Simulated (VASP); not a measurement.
Wanted: the native input for a VASP 6.6.1 run.

- Task: single point
- Functional: PBE
- Potentials or basis: VASP PAW PBE potentials, release 64 (Cu, O)
- Cutoff: 520 eV
- k mesh: 16 × 16 × 16
- Occupations: fermi-dirac, width 0.08 eV
- Spin: no spin polarisation
- Dipole correction: no
- Further INCAR settings: ALGO = Normal; EDIFF = 1e-06; NBANDS = 16

The structure of CuO (rocksalt type) lies in POSCAR:

```
CuO
1.0
    0.0000000000      2.1400774145      2.1400774145
    2.1400774145      0.0000000000      2.1400774145
    2.1400774145      2.1400774145      0.0000000000
Cu O
1 1
Direct
    0.0000000000      0.0000000000      0.0000000000
    0.5000000000      0.5000000000      0.5000000000
```

This cell differs from its parent crystal: volume scaled by 1.025.

The input as run:

INCAR

```
ALGO     = Normal         # electronic algorithm
EDIFF    = 1E-6           # SCF threshold, eV
ENCUT    = 520            # plane-wave cutoff, eV
GGA      = PE             # functional
ISIF     = 2              # what is computed and relaxed
ISMEAR   = -1             # smearing method
LASPH    = T              # aspherical terms in the spheres
LCHARG   = F              # write CHGCAR
LREAL    = F              # projectors in reciprocal space
LWAVE    = F              # write WAVECAR
NBANDS   = 16             # bands
NELM     = 100            # most SCF steps
PREC     = Accurate       # precision mode
SIGMA    = 0.08           # smearing width, eV
```

KPOINTS

```
k-points
0
Gamma
  16 16 16
```

Potentials or basis: VASP PAW PBE potentials, release 64 (Cu, O).

Command:

```sh
$ cat potpaw_PBE.64/Cu/POTCAR potpaw_PBE.64/O/POTCAR > POTCAR
$ mpirun -np 1 vasp_std > vasp.out
```

It gave:

```
Pressure : -3.9 GPa
```

Caveat: an odd number of electrons without spin polarisation forces a metal; a magnetic or distorted state may lie lower.

It took 64 s on 1 thread of Intel Xeon 8259CL, on a shared host, peak memory 0.17 GiB.
